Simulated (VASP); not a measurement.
A run of VASP 6.6.1 is set up as follows.

File INCAR:

```
SYSTEM = Al16H
ALGO = Normal
EDIFF = 1E-6
ENCUT = 520
GGA = PE
ISIF = 2
ISMEAR = 0
LASPH = .TRUE.
LCHARG = .FALSE.
LREAL = Auto
LWAVE = .FALSE.
NBANDS = 38
NELM = 60
PREC = Accurate
SIGMA = 0.05
```

File KPOINTS:

```
k-points
0
G
  3 3 1
  0 0 0
```

The input POSCAR:

```
Al16H
1.0
    5.7275650000      0.0000000000      0.0000000000
    0.0000000000      5.7275650000      0.0000000000
    0.0000000000      0.0000000000     19.0750000000
Al H
16 1
Direct
    0.2499999564      0.2499999564      0.0524245872
    0.7500000436      0.2499999564      0.0524245872
    0.2499999564      0.7500000436      0.0524245872
    0.7500000436      0.7500000436      0.0524245872
   -0.0020343724     -0.0000026189      0.1577772477
    0.5014668537     -0.0000034919      0.1561170642
   -0.0023744820      0.4999981668      0.1560484404
    0.4988578916      0.4999976430      0.1555062647
    0.2439303613      0.2526199179      0.2633573263
    0.7406176970      0.2497092569      0.2657083093
    0.2439286154      0.7473648924      0.2633581651
    0.7406175225      0.7502732837      0.2657088336
   -0.0105732541     -0.0000099519      0.3687384010
    0.4839559219     -0.0000087297      0.3649398689
   -0.0040853312      0.4999873419      0.3642351769
    0.4863592120      0.4999896116      0.3688698820
    0.9214395646     -0.0000328237      0.4513239318
```

Potentials or basis: VASP PAW PBE potentials, release 64 (Al, H).

Command:

```console
$ cat potpaw_PBE.64/Al/POTCAR potpaw_PBE.64/H/POTCAR > POTCAR
$ mpirun -np 1 vasp_std > vasp.out
```

Q: Estimate the largest force.

A: 0.031 eV/Å.

Q: Predict the band gap on the k mesh.

A: Zero (an odd number of electrons rules out a gap without spin polarisation).

Forces in eV/Å, atoms in the order of the input:
```
Al  -0.029 -0.009  0.005
Al   0.017 -0.026  0.002
Al  -0.029  0.009  0.005
Al   0.017  0.026  0.002
Al   0.004  0.000  0.001
Al  -0.006  0.000 -0.001
Al   0.007  0.000  0.001
Al   0.004  0.000 -0.002
Al   0.000  0.000  0.003
Al   0.003  0.001 -0.003
Al   0.000  0.000  0.003
Al   0.003 -0.002 -0.003
Al   0.001  0.000 -0.002
Al  -0.006  0.000 -0.002
Al   0.002  0.000 -0.003
Al   0.001  0.000 -0.002
H    0.012  0.000 -0.004
```

Caveat: the k points lie up to 0.37 Å⁻¹ apart, too coarse for converged energies and pressures of a metal; there is no dipole correction, which matters where the two faces differ.

The PBE single point behind this (17 atoms in its input) took 2.9 min on one MPI rank of Intel Xeon 8481C. The host was shared, so the time is rough.
